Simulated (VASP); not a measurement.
Input of a VASP 6.6.1 run:

Contents of INCAR:

```
SYSTEM = SnSe
PREC = Accurate
ENCUT = 400
EDIFF = 1E-8
ISMEAR = -1
SIGMA = 0.01
LREAL = .False.
LASPH = .True.
NELM = 120
ALGO = Normal
ISIF = 2
LWAVE = .False.
LCHARG = .False.
GGA = PS
LEFG = .True.
NBANDS = 17
GGA_COMPAT = .False.
```

File KPOINTS:

```
Automatic mesh
0
Gamma
  7 7 7
  0 0 0
```

File POSCAR:

```
SnSe
1.0
    0.0000000000      3.0401000000      3.0100000000
    3.0401000000      0.0000000000      3.0100000000
    3.0401000000      3.0401000000      0.0000000000
Sn Se
1 1
Direct
    0.0000000000      0.0000000000      0.0000000000
    0.5000000000      0.5000000000      0.5000000000
```

Potentials or basis: VASP PAW PBE potentials, release 64 (Sn_d, Se).

Command:

```sh
$ cat potpaw_PBE.64/Sn_d/POTCAR potpaw_PBE.64/Se/POTCAR > POTCAR
$ mpirun -np 1 vasp_std > vasp.out
```

Question: What does it give for the pressure?

Answer: -2.8 GPa.

Question: What does it give for the band gap on the k mesh?

Answer: 0.74 eV (least direct gap 0.74 eV).

Stress tensor (GPa, compression positive):
```
-3.15  0.00  0.00
 0.00 -3.15  0.00
 0.00  0.00 -2.09
```

Caveat: the cell differs from its parent crystal (equal xx and yy strain of +1 %); semilocal functionals underestimate gaps, and a narrow one can read as zero; without QUAD_EFG the Cq values of the log hold for a quadrupole moment of 1 mb, not for the nuclei; the PAW data sets were made with another functional, which shifts forces and pressure a little; spin-orbit coupling is left out, which moves the levels of the heavy elements. A k mesh can miss the band edges.

Time and hardware: the VASP run behind this (2 atoms in its input) took 40 s of wall time on one MPI rank of Intel Xeon 8259CL. The host was shared with other jobs.
